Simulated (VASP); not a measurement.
Crystal: ScF.

```
Sc F
1.0
     3.49245    0.00000    0.00000
     0.00000    3.49245    0.00000
     0.00000    0.00000    2.37449
Sc F
1 1
Direct
  0.00000 0.00000 0.00000
  0.50000 0.50000 0.00000
```

The cell was generated, and may not be a known phase.

```yaml
Program: VASP 6.6.1
Task: relaxation of cell and atoms
Functional: PBE
Potentials_or_basis: VASP PAW PBE potentials, release 64 (Sc_sv, F)
Cutoff: 600 eV
k_mesh: 6 × 6 × 8
Occupations: gaussian, width 0.2 eV
Spin: no spin polarisation
```

At the start: pressure 3.9 GPa; volume 14.48 Å³/atom.

**Question.** Where does the relaxation end?

**Answer.** Over 7 steps the energy falls by 658.0 meV/atom and the volume is 15.55 Å³/atom (+7.4 %); space group P4/mmm (No. 123, to 0.1 Å) before and after.

Step by step:
| step | energy change (eV) | largest force (eV/Å) | pressure (GPa) | volume (Å³) |
| --- | --- | --- | --- | --- |
| 1 | 0.0000 | 0.0000 | 3.90 | 28.96 |
| 2 | -1.1523 | 0.0000 | 2.06 | 29.84 |
| 3 | -1.2964 | 0.0000 | 4.26 | 29.83 |
| 4 | -1.3023 | 0.0000 | 3.82 | 29.85 |
| 5 | -1.3009 | 0.0000 | 3.98 | 29.84 |
| 6 | -1.3128 | 0.0000 | -1.69 | 31.72 |
| 7 | -1.3160 | 0.0000 | 0.00 | 31.10 |

Final structure:
```xyz
2
Lattice="3.1636 0.0000 0.0000 0.0000 3.1636 0.0000 0.0000 0.0000 3.1074" Properties=species:S:1:pos:R:3 pbc="T T T"
Sc    0.0000    0.0000    3.1074
F     1.5818    1.5818    0.0000
```

Caveat: a cell axis changed by over 15 % at a fixed basis, so the end point is rough.

Cost: the PBE cell relaxation behind this (2 atoms in its input) took 1.7 min on one MPI rank of Intel Xeon 8481C. The command was `mpirun -np 1 vasp_std > vasp.out`. The host was shared with other jobs, which can slow a run.
